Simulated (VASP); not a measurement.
TaN, 2 atoms in the cell. Symmetry: Fm-3m, No. 225, cubic system. Conventional cell: a = 4.375 Å, b = 4.375 Å, c = 4.375 Å, α = 90.00°, β = 90.00°, γ = 90.00°. Within 2.9 Å of Ta (site symmetry m-3m) lie 6 N at 2.19 Å. Within 2.9 Å of N (site symmetry m-3m) lie 6 Ta at 2.19 Å. 

| Quantity | Value |
| --- | --- |
| Program | VASP 6.6.1 |
| Task | single point |
| Functional | PBEsol |
| Potentials or basis | VASP PAW PBE potentials, release 64 (Ta_pv, N) |
| Cutoff | 600 eV |
| k mesh | 13 × 13 × 13 |
| Occupations | methfessel-paxton, width 0.1 eV |
| Spin | no spin polarisation |
| Dipole correction | no |
| Further INCAR settings | ALGO = Normal; EDIFF = 1e-06; NBANDS = 15 |

Potentials or basis: VASP PAW PBE potentials, release 64 (Ta_pv, N).

Run with:

```bash
$ cat potpaw_PBE.64/Ta_pv/POTCAR potpaw_PBE.64/N/POTCAR > POTCAR
$ mpirun -np 1 vasp_std > vasp.out
```

Hardware: 1 thread of Intel Xeon 8481C, with other jobs on the host.

Q: Estimate the wall time of this run.

A: Run time: 28 s on 1 thread of Intel Xeon 8481C, with other jobs on the host, peak memory 0.18 GiB. Counts: scf iterations 13, k points 84.
